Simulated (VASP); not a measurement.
# PaMnGe (P-6m2) in VASP: further runs

The runs below take PaMnGe through relaxation of shape and atoms at fixed volume, with LDA.

All numbers are computed with VASP 6.6.1; they aren't measurements. Logs are shortened: lines on timing, memory, paths and dates and some standing lists are left out, and cuts for length are marked.

**1. The cell of the first run**

Symmetry: P-6m2, No. 187, hexagonal system. The conventional cell has a = 4.178 Å, b = 4.178 Å, c = 3.468 Å, α = 90.00°, β = 90.00°, γ = 120.00°. Pa (site symmetry -6m2) has 6 Mn at 2.97 Å and 6 Ge at 2.97 Å and 2 Pa at 3.47 Å within 3.9 Å. Within 3.2 Å of Mn (site symmetry -6m2) lie 3 Ge at 2.41 Å and 6 Pa at 2.97 Å. Ge (site symmetry -6m2) has 3 Mn at 2.41 Å and 6 Pa at 2.97 Å within 3.2 Å.

**2. Relaxation of shape and atoms at fixed volume, LDA, collinear spin**

INCAR reads:

```
SYSTEM = PaMnGe
PREC = Accurate
ENCUT = 600
EDIFF = 1E-6
ISMEAR = 0
SIGMA = 0.05
LREAL = .FALSE.
LASPH = .TRUE.
NELM = 150
ALGO = Normal
ISIF = 4
LWAVE = .FALSE.
LCHARG = .FALSE.
ISPIN = 2
MAGMOM = -0.09 1.8 0
LORBIT = 11
LMAXMIX = 6
GGA = CA
IBRION = 2
NSW = 60
EDIFFG = -0.01
```

KPOINTS reads:

```
Automatic mesh
0
G
  8 8 10
  0 0 0
```

POSCAR reads:

```
PaMnGe
1.0
    4.1777774962      0.0000000000      0.0000000000
   -2.0888887481      3.6180614430      0.0000000000
    0.0000000000      0.0000000000      3.4680983509
Pa Mn Ge
1 1 1
Direct
    0.0000000000      0.0000000000      0.0000000000
    0.6666666667      0.3333333333      0.5000000000
    0.3333333333      0.6666666667      0.5000000000
```

Potentials or basis: VASP PAW LDA potentials, release 64 (Pa, Mn_pv, Ge_d).

Launch:

```console
cat potpaw_LDA.64/Pa/POTCAR potpaw_LDA.64/Mn_pv/POTCAR potpaw_LDA.64/Ge_d/POTCAR > POTCAR
mpirun -np 1 vasp_std > vasp.out
```

OUTCAR:

```text
SYSTEM = PaMnGe
   PREC = Accurate
   ENCUT = 600
   EDIFF = 1E-6
   ISMEAR = 0
   LREAL = .FALSE.
   LASPH = .TRUE.
   NELM = 150
   ISIF = 4
   ISPIN = 2
   LORBIT = 11
   GGA = CA
   IBRION = 2
   NSW = 60
   EDIFFG = -0.01

 ion  position               nearest neighbor table
   1  0.000  0.000  0.000-   2 2.97   3 2.97   2 2.97   3 2.97   3 2.97   3 2.97   2 2.97   2 2.97
                             2 2.97   2 2.97   3 2.97   3 2.97
   2  0.667  0.333  0.500-   3 2.41   3 2.41   3 2.41   1 2.97   1 2.97   1 2.97   1 2.97   1 2.97
                             1 2.97
   3  0.333  0.667  0.500-   2 2.41   2 2.41   2 2.41   1 2.97   1 2.97   1 2.97   1 2.97   1 2.97
                             1 2.97

  LATTYP: Found a hexagonal cell.
 ALAT       =     4.1777774962
 C/A-ratio  =     0.8301299804

  Lattice vectors:

 A1 = (   4.1777774962,   0.0000000000,   0.0000000000)
 A2 = (  -2.0888887481,   3.6180614430,   0.0000000000)
 A3 = (   0.0000000000,   0.0000000000,   3.4680983509)

Analysis of symmetry for initial positions (statically):
=====================================================================
 Subroutine PRICEL returns:
 Original cell was already a primitive cell.

 Routine SETGRP: Setting up the symmetry group for a
 hexagonal supercell.

 Subroutine GETGRP returns: Found 12 space group operations
 (whereof 12 operations were pure point group operations)
 out of a pool of 24 trial point group operations.

The static configuration has the point symmetry D_3h.

Analysis of symmetry for dynamics (positions and initial velocities):
=====================================================================
 Subroutine PRICEL returns:
 Original cell was already a primitive cell.

 Routine SETGRP: Setting up the symmetry group for a
 hexagonal supercell.

 Subroutine GETGRP returns: Found 12 space group operations
 (whereof 12 operations were pure point group operations)
 out of a pool of 24 trial point group operations.

The dynamic configuration has the point symmetry D_3h.

Analysis of structural, dynamic, and magnetic symmetry:
=====================================================================
 Subroutine PRICEL returns:
 Original cell was already a primitive cell.

 Routine SETGRP: Setting up the symmetry group for a
 hexagonal supercell.

 Subroutine GETGRP returns: Found 12 space group operations
 (whereof 12 operations were pure point group operations)
 out of a pool of 24 trial point group operations.

The overall configuration has the point symmetry D_3h.

 Subroutine INISYM returns: Found 12 space group operations
 (whereof 12 operations are pure point group operations),
 and found     1 'primitive' translations

----------------------------------------------------------------------------------------

                                     Primitive cell

  volume of cell :      52.4219

  direct lattice vectors                    reciprocal lattice vectors
     4.177777496  0.000000000  0.000000000     0.239361718  0.138195552  0.000000000
    -2.088888748  3.618061443  0.000000000     0.000000000  0.276391105  0.000000000
     0.000000000  0.000000000  3.468098351     0.000000000  0.000000000  0.288342457

  length of vectors
     4.177777496  4.177777496  3.468098351     0.276391105  0.276391105  0.288342457

  position of ions in fractional coordinates (direct lattice)
     0.000000000  0.000000000  0.000000000
     0.666666667  0.333333333  0.500000000
     0.333333333  0.666666667  0.500000000

  ion indices of the primitive-cell ions
   primitive index   ion index
                 1           1
                 2           2
                 3           3

----------------------------------------------------------------------------------------

 KPOINTS: Automatic mesh

Automatic generation of k-mesh.
 Grid dimensions read from file:
 generate k-points for:    8    8   10

 Generating k-lattice:

  Cartesian coordinates                     Fractional coordinates (reciprocal lattice)
     0.029920215  0.017274444  0.000000000     0.125000000  0.000000000  0.000000000
     0.000000000  0.034548888  0.000000000     0.000000000  0.125000000  0.000000000
     0.000000000  0.000000000  0.028834246     0.000000000  0.000000000  0.100000000

  Length of vectors
     0.034548888  0.034548888  0.028834246

  Shift w.r.t. Gamma in fractional coordinates (k-lattice)
     0.000000000  0.000000000  0.000000000

 Subroutine IBZKPT returns following result:
 ===========================================

 Found     60 irreducible k-points:

 Following reciprocal coordinates:
            Coordinates               Weight
  0.000000  0.000000  0.000000      1.000000
  0.125000  0.000000  0.000000      6.000000
  0.250000  0.000000  0.000000      6.000000
  0.375000  0.000000  0.000000      6.000000
  0.500000  0.000000  0.000000      3.000000
  0.125000  0.125000  0.000000      6.000000
[... 16 lines left out ...]
  0.250000  0.000000  0.200000     12.000000
  0.375000  0.000000  0.200000     12.000000
 [... further k-points ...]
   k-points           NKPTS =     60   k-points in BZ     NKDIM =     60   number of bands    NBANDS=     25
   number of dos      NEDOS =    301   number of ions     NIONS =      3
   total plane-waves  NPLWV =  36288
   dimension x,y,z NGX =    36 NGY =   36 NGZ =   28
   dimension x,y,z NGXF=    72 NGYF=   72 NGZF=   56
   ions per type =               1   1   1
   NGX,Y,Z   is equivalent  to a cutoff of  14.33, 14.33, 13.42 a.u.
   NGXF,Y,Z  is equivalent  to a cutoff of  28.65, 28.65, 26.84 a.u.
 SYSTEM =  PaMnGe
   PREC   = accura    normal or accurate (medium, high low for compatibility)
   ISTART =      0    job   : 0-new  1-cont  2-samecut
   ICHARG =      2    charge: 1-file 2-atom 10-const
   ISPIN  =      2    spin polarized calculation?
   LNONCOLLINEAR =      F non collinear calculations
   LSORBIT =      F    spin-orbit coupling
   LASPH  =      T    aspherical Exc in radial PAW
   ENCUT  =  600.0 eV  44.10 Ry    6.64 a.u.   8.34  8.34  6.93*2*pi/ulx,y,z
   NELM   =    150;   NELMIN=  2; NELMDL= -5     # of ELM steps
   EDIFF  = 0.1E-05   stopping-criterion for ELM
   LREAL  =      F    real-space projection
   EDIFFG = -.1E-01   stopping-criterion for IOM
   NSW    =     60    number of steps for IOM
   IBRION =      2    ionic relax: 0-MD 1-quasi-New 2-CG
   NFREE  =      1    steps in history (QN), initial steepest desc. (CG)
   ISIF   =      4    stress and relaxation
   ISYM   =      2    0-nonsym 1-usesym 2-fastsym
   POTIM  = 0.5000    time-step for ionic-motion
   TEBEG  =    0.0;   TEEND  =   0.0 temperature during run
   PSTRESS=    0.0 pullay stress
   NELECT =      40.0000    total number of electrons
   NUPDOWN=      -1.0000    fix difference up-down
   EMIN   =  10.00;   EMAX   =-10.00  energy-range for DOS
   EFERMI =   0.00;   METHOD = LEGACY
   ISMEAR =     0;   SIGMA  =   0.05  broadening in eV -4-tet -1-fermi 0-gaus
   EFERMI_NEDOS =   21; number of points for ismear=-14 and -15
   IALGO  =     38    algorithm
   IMIX   =      4    mixing-type and parameters
     AMIX     =   0.40;   BMIX     =  1.00
     AMIX_MAG =   1.60;   BMIX_MAG =  1.00
  volume/ion in A,a.u.               =      17.47       117.92
  Fermi-wavevector in a.u.,A,eV,Ry     =   1.495974  2.826980 30.448984  2.237937
  Thomas-Fermi vector in A             =   2.608050
   LORBIT       =     11    0 simple, 1 ext, 2 COOP (PROOUT), +10 PAW based schemes
   GGA     = CA    functional components
   LHFCALC =     F    Hartree Fock is set to
   AEXX    =    0.0000 exact exchange contribution
   IVDW    =     0    specifies the selected vdW correction
   LEPSILON=     F    determine dielectric tensor
   LRPA    =     F    only Hartree local field effects (RPA)
 conjugate gradient relaxation of ions
 spin polarized calculation
 Gauss-broadening in eV      SIGMA  =   0.05
  energy-cutoff  :      600.00
  volume of cell :       52.42
 maximum number of plane-waves:      1802
 NGX is ok and might be reduce to    36
   NGX = 17   NGY = 17   NGZ = 13

--------------------------------------- Ionic step        1  -------------------------------------------

 number of electron      40.0000001 magnetization       0.4545853

 number of electron      40.0000000 magnetization      -0.3822331

 Free energy of the ion-electron system (eV)
  ---------------------------------------------------
  ext. energy  EPLUGINS =         0.00000000
  ---------------------------------------------------
  free energy    TOTEN  =       -26.68043614 eV

  energy without entropy =      -26.67303994  energy(sigma->0) =      -26.67673804

------------------------ aborting loop because EDIFF is reached ----------------------------------------

  FORCE on cell =-STRESS in cart. coord.  units (eV):
  Direction    XX          YY          ZZ          XY          YZ          ZX
  --------------------------------------------------------------------------------------
  -------------------------------------------------------------------------------------
  Total       -0.3392615     -0.3392615     -1.1864467      0.0000000      0.0000000     -0.0000000
  in kB      -10.3688944    -10.3688944    -36.2615344      0.0000000      0.0000000     -0.0000000
  external PRESSURE =     -18.9997744 kB  Pullay stress =       0.0000000 kB
[... 96 lines left out ...]
  energy  without entropy=      -26.6804932063  energy(sigma->0) =      -26.68478149

--------------------------------------- Ionic step        4  -------------------------------------------

 number of electron      39.9999994 magnetization      -0.6621470

 Free energy of the ion-electron system (eV)
  ---------------------------------------------------
  ext. energy  EPLUGINS =         0.00000000
  ---------------------------------------------------
  free energy    TOTEN  =       -26.68925493 eV

  energy without entropy =      -26.68068100  energy(sigma->0) =      -26.68496797

 E-fermi :  10.2942     XC(G=0): -12.6755

 val. band max:       10.2923889580   @ k =   0.0000   0.0000   0.3000
 cond. band min:      10.3010633455   @ k =   0.2500   0.2500   0.2000
 fundamental gap:      0.0086743875
 Fermi energy:        10.2941882162

 spin component 1

 k-point     1 :       0.0000    0.0000    0.0000
  band No.  band energies     occupation
      1     -36.3318      1.00000
      2     -36.2575      1.00000
      3     -36.2575      1.00000
      4     -31.1111      1.00000
      5     -13.6673      1.00000
      6     -13.6274      1.00000
[... 661 lines left out ...]
     24      11.8400      0.00000
     25      11.9328      0.00000

 [... further k-points ...]

 spin component 2

 k-point     1 :       0.0000    0.0000    0.0000
  band No.  band energies     occupation
      1     -37.0357      1.00000
      2     -36.9540      1.00000
      3     -36.9540      1.00000
      4     -31.0807      1.00000
      5     -13.6670      1.00000
      6     -13.6255      1.00000
[... 693 lines left out ...]
  FREE ENERGIE OF THE ION-ELECTRON SYSTEM (eV)
  ---------------------------------------------------
  free  energy   TOTEN  =       -26.6892549328 eV

  energy  without entropy=      -26.6806809974  energy(sigma->0) =      -26.68496797

 reached required accuracy - stopping structural energy minimisation

 total charge

# of ion       s       p       d       f       tot
--------------------------------------------------
    1        2.184   5.910   1.406   1.352  10.852
    2        0.377   6.287   5.237   0.000  11.901
    3        1.157   1.389  10.070   0.000  12.616
--------------------------------------------------
tot          3.718  13.585  16.714   1.352  35.369

 magnetization (x)

# of ion       s       p       d       f       tot
--------------------------------------------------
    1        0.003  -0.006   0.026   0.051   0.074
    2       -0.004  -0.009  -0.720   0.000  -0.732
    3       -0.000   0.006   0.002   0.000   0.007
--------------------------------------------------
tot         -0.001  -0.009  -0.692   0.051  -0.650
```

It took 5.4 min on 1 thread of Intel Xeon 6975P-C (Granite Rapids), shared host; peak memory 0.31 GiB.

What came out:

| Quantity | Value |
| --- | --- |
| Free energy | -26.6893 eV |
| Energy gained by relaxing | 2.9 meV/atom |
| Ionic steps | 4 |
| Pressure after relaxing | -3.1 GPa |
| Net moment | -0.66 μB per cell |
| Site moments | Pa +0.07; Mn -0.73; Ge +0.01 μB |
| Valence electrons inside the program's atomic spheres | Pa 10.85; Mn 11.90; Ge 12.62 |

Step by step:
| step | energy change (eV) | largest force (eV/Å) | pressure (GPa) | volume (Å³) |
| --- | --- | --- | --- | --- |
| 1 | 0.0000 | 0.0000 | -1.90 | 52.42 |
| 2 | -0.0060 | 0.0000 | -2.54 | 52.42 |
| 3 | -0.0086 | 0.0000 | -2.97 | 52.42 |
| 4 | -0.0088 | 0.0000 | -3.09 | 52.42 |

Final structure:
```
CELL_PARAMETERS angstrom
4.22326 0.00000 0.00000
-2.11163 3.65745 0.00000
0.00000 0.00000 3.39380
ATOMIC_POSITIONS crystal
Pa 0.00000 0.00000 0.00000
Mn 0.66667 0.33333 0.50000
Ge 0.33333 0.66667 0.50000
```

Levels at points of the mesh, in eV from the Fermi level:
Spin up:
```tsv
k point	band 16	band 17	band 18	band 19	band 20	band 21	band 22	band 23	band 24	band 25
(0.00, 0.00, 0.00)	-2.63	-0.75	-0.48	-0.48	0.00	0.00	0.75	1.65	1.69	1.69
(0.50, 0.00, 0.00)	-1.76	-1.01	-0.99	-0.44	-0.07	0.97	1.20	1.36	1.44	1.74
(0.00, 0.00, 0.50)	-3.35	-1.51	-1.51	0.11	0.11	0.38	0.46	1.62	1.69	1.91
(0.50, 0.00, 0.50)	-2.84	-0.73	-0.50	0.07	0.08	0.48	0.75	1.24	1.45	1.54
```
Spin down:
```
           k point  band 18  band 19  band 20  band 21  band 22  band 23
(0.00, 0.00, 0.00)    -0.93    -0.80    -0.20    -0.20     0.76     1.50
(0.50, 0.00, 0.00)    -1.30    -0.94    -0.23     0.76     1.10     1.30
(0.00, 0.00, 0.50)    -1.85     0.01     0.07     0.07     0.44     1.45
(0.50, 0.00, 0.50)    -0.96    -0.35    -0.27     0.32     0.39     1.16
```

Caveat: spin-orbit coupling is left out, which moves the levels of the heavy elements.

**3. Relaxation of shape and atoms at fixed volume, LDA, collinear spin**

INCAR reads:

```
SYSTEM = PaMnGe
ALGO = Normal ; EDIFF = 1E-7
EDIFFG = -0.01 ; ENCUT = 600
GGA = CA ; GGA_COMPAT = .False.
IBRION = 2 ; ISIF = 4
ISMEAR = 0 ; ISPIN = 2
LASPH = .True. ; LCHARG = .False.
LMAXMIX = 6 ; LORBIT = 11
LREAL = .False. ; LWAVE = .False.
MAGMOM = -0.09 1.8 0 ; NELM = 200
NELMIN = 4 ; NSW = 60
PREC = Accurate ; SIGMA = 0.05
```

KPOINTS reads:

```
k-points
0
Gamma
  8 8 10
  0 0 0
```

POSCAR is that of step 2.

Potentials or basis: VASP PAW LDA potentials, release 64 (Pa, Mn_sv, Ge_d).

Launch:

```console
cat potpaw_LDA.64/Pa/POTCAR potpaw_LDA.64/Mn_sv/POTCAR potpaw_LDA.64/Ge_d/POTCAR > POTCAR
mpirun -np 1 vasp_std > vasp.out
```

Wall time 15 min (1 thread of AMD EPYC 7R13 (Zen 3), shared host); peak memory 0.31 GiB.

It converged, with:

```
Free energy                                           : -26.7404 eV
Energy gained by relaxing                             : 2.6 meV/atom
Ionic steps                                           : 3
Pressure after relaxing                               : -3.6 GPa
Net moment                                            : -0.44 μB per cell
Site moments                                          : Pa +0.04; Mn -0.45; Ge +0.01 μB
Valence electrons inside the program's atomic spheres : Pa 10.85; Mn 13.06; Ge 12.62
```

Stress tensor (GPa, compression positive):
```
-3.61  0.00  0.00
 0.00 -3.61  0.00
 0.00  0.00 -3.70
```

The path:
| step | energy change (eV) | largest force (eV/Å) | pressure (GPa) | volume (Å³) |
| --- | --- | --- | --- | --- |
| 1 | 0.0000 | 0.0000 | -2.68 | 52.42 |
| 2 | -0.0061 | 0.0000 | -3.21 | 52.42 |
| 3 | -0.0079 | 0.0000 | -3.64 | 52.42 |

Final structure:
```
Pa Mn Ge
1.0
     4.21520    0.00000    0.00000
    -2.10760    3.65047    0.00000
     0.00000    0.00000    3.40680
Pa Mn Ge
1 1 1
Direct
  0.00000 0.00000 0.00000
  0.66667 0.33333 0.50000
  0.33333 0.66667 0.50000
```

Levels at points of the mesh, in eV from the Fermi level:
Spin up:
```tsv
k point	band 19	band 20	band 21	band 22	band 23	band 24
(0.00, 0.00, 0.00)	-0.55	-0.55	-0.01	-0.01	0.73	1.67
(0.50, 0.00, 0.00)	-1.05	-0.53	-0.08	0.97	1.19	1.36
(0.00, 0.00, 0.50)	-1.56	0.13	0.13	0.32	0.46	1.61
(0.50, 0.00, 0.50)	-0.56	0.03	0.05	0.46	0.68	1.23
```
Spin down:
| k point | band 18 | band 19 | band 20 | band 21 | band 22 | band 23 | band 24 | band 25 |
| --- | --- | --- | --- | --- | --- | --- | --- | --- |
| (0.00, 0.00, 0.00) | -0.85 | -0.85 | -0.76 | -0.14 | -0.14 | 0.74 | 1.57 | 1.57 |
| (0.50, 0.00, 0.00) | -1.27 | -1.27 | -0.86 | -0.18 | 0.83 | 1.12 | 1.32 | 1.41 |
| (0.00, 0.00, 0.50) | -1.78 | -1.78 | 0.08 | 0.10 | 0.10 | 0.44 | 1.49 | 1.72 |
| (0.50, 0.00, 0.50) | -1.05 | -0.86 | -0.24 | -0.18 | 0.40 | 0.41 | 1.18 | 1.41 |

Caveat: spin-orbit coupling is left out, which moves the levels of the heavy elements.
